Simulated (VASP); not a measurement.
Input of a VASP 6.6.1 run:

Contents of INCAR:

```
SYSTEM = Ta2SiO3
ALGO = Normal
EDIFF = 1E-7
EDIFFG = -0.08
ENCUT = 600
GGA = PE
GGA_COMPAT = .False.
IBRION = 2
ISIF = 3
ISMEAR = 0
LASPH = .True.
LCHARG = .False.
LREAL = .False.
LWAVE = .False.
NELM = 120
NELMIN = 4
NSW = 36
PREC = Accurate
SIGMA = 0.15
```

Contents of KPOINTS:

```
k-points
0
Gamma
  4 4 2
  0 0 0
```

File POSCAR:

```
Ta2SiO3
1.0
    3.2463897700      0.0000000000      0.0000000000
   -1.6231948800      2.8114560100      0.0000000000
    0.0000000000      0.0000000000      7.7535072500
Ta Si O
2 1 3
Direct
    0.3333333300      0.6666666700      0.6755830000
    0.6666666700      0.3333333300      0.3244170000
    0.0000000000      0.0000000000      0.0000000000
    0.0000000000      0.0000000000      0.5000000000
    0.3333333300      0.6666666700      0.1780850000
    0.6666666700      0.3333333300      0.8219150000
```

Potentials or basis: VASP PAW PBE potentials, release 64 (Ta_pv, Si, O).

Launch:

```sh
$ cat potpaw_PBE.64/Ta_pv/POTCAR potpaw_PBE.64/Si/POTCAR potpaw_PBE.64/O/POTCAR > POTCAR
$ mpirun -np 1 vasp_std > vasp.out
```

Q: What does it give for the relaxed volume?

A: 11.91 Å³/atom.

Q: Predict the band gap on the k mesh.

A: 0.44 eV (least direct gap 0.88 eV).

Q: Estimate the relaxed cell.

A: a = 3.525 Å, b = 3.525 Å, c = 6.641 Å, α = 90.00°, β = 90.00°, γ = 120.00°.

Final structure:
```
Ta Si O
1.0
     3.52522    0.00000    0.00000
    -1.76261    3.05293    0.00000
     0.00000    0.00000    6.64081
Ta Si O
2 1 3
Direct
  0.33333 0.66667 0.69737
  0.66667 0.33333 0.30263
  0.00000 0.00000 0.00000
  0.00000 0.00000 0.50000
  0.33333 0.66667 0.31865
  0.66667 0.33333 0.68135
```

Caveat: the k points lie up to 0.51 Å⁻¹ apart in the final cell; spin-orbit coupling is left out, which moves the levels of the heavy elements. A k mesh can miss the band edges.

Timing: the PBE cell relaxation behind this (6 atoms in its input) took 9.5 min on one MPI rank of Intel Xeon 8481C. The host was shared with other jobs, which can slow a run.
